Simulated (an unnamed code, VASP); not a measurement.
**BaO in VASP and in the unnamed code**

The input POSCAR:

```
BaO
1.0
    0.0184796179      2.7904223016      2.7904223016
    2.7904223016      0.0184796179      2.7904223016
    2.7904223016      2.7904223016      0.0184796179
Ba O
1 1
Direct
    0.0000000000      0.0000000000      0.0000000000
    0.5000000000      0.5000000000      0.5000000000
```

File INCAR.step1:

```
ALGO = Normal
EDIFF = 1E-5
ENCUT = 520
GGA = PE
GGA_COMPAT = F
ISIF = 2
ISMEAR = 0
LASPH = T
LCHARG = F
LREAL = F
LWAVE = T
NBANDS = 15
NELM = 120
PREC = Accurate
SIGMA = 0.01
```

Contents of INCAR.step2:

```
ALGO = Normal
EDIFF = 1E-6
ENCUT = 520
GGA = PE
GGA_COMPAT = F
HFSCREEN = 0.2079
ISIF = 2
ISMEAR = 0
ISTART = 1
LASPH = T
LCHARG = F
LHFCALC = T
LREAL = F
LWAVE = F
NBANDS = 15
NELM = 120
PREC = Accurate
PRECFOCK = Normal
SIGMA = 0.01
```

File KPOINTS:

```
k-points
0
Gamma
  6 6 6
```

Input for the unnamed code:

```yaml
crystal:
  lattice:
    - [0.0184796179, 2.7904223016, 2.7904223016]
    - [2.7904223016, 0.0184796179, 2.7904223016]
    - [2.7904223016, 2.7904223016, 0.0184796179]
  atoms:
    - { symbol: Ba, position: [0.0, 0.0, 0.0] }
    - { symbol: O, position: [0.5, 0.5, 0.5] }
kpoints:
  mp_grid: { grid: [6, 6, 6] }
  band_path:
    path:
      - [0.0, 0.0, 0.0]
      - [0.5, 0.0, 0.5]
      - [0.625, 0.25, 0.625]
      - [0.375, 0.375, 0.75]
      - [0.5, 0.5, 0.5]
      - [0.5, 0.25, 0.75]
    npoints: 1
hamiltonian:
  xc: hse06
scf:
  occupations: { method: fixed }
  n_extra_bands: 4
output:
  forces: true
  stress: true
  eigenvalues: true
```

Change from the starting cell: shear_111 strain +1.0%.

Alike in both runs: task single point; functional HSE06; k mesh 6 × 6 × 6; no spin polarisation.

```csv
,VASP,unnamed code
version,VASP 6.6.1,unnamed code
potentials or method,"VASP PAW PBE potentials, release 64 (Ba_sv, O)","plane waves, PAW"
plane-wave cutoff (eV),520,420
occupations,"gaussian, width 0.01 eV",fixed
valence electrons in the cell,16,16
```

VASP gave:

* gap on the k mesh at the Fermi level (eV): 3.29
* pressure (GPa): 0.3
* traceless stress, the component that is largest in VASP (GPa): -0.26

Q: What did the unnamed code give for the same quantities?

A: gap on the k mesh at the Fermi level (eV): 3.35; pressure (GPa): -1.2; traceless stress, the component that is largest in VASP (GPa): -0.26.

The unnamed code's warnings: stress exchange threshold loose, stress scf threshold loose.

Spin-orbit coupling is off throughout.
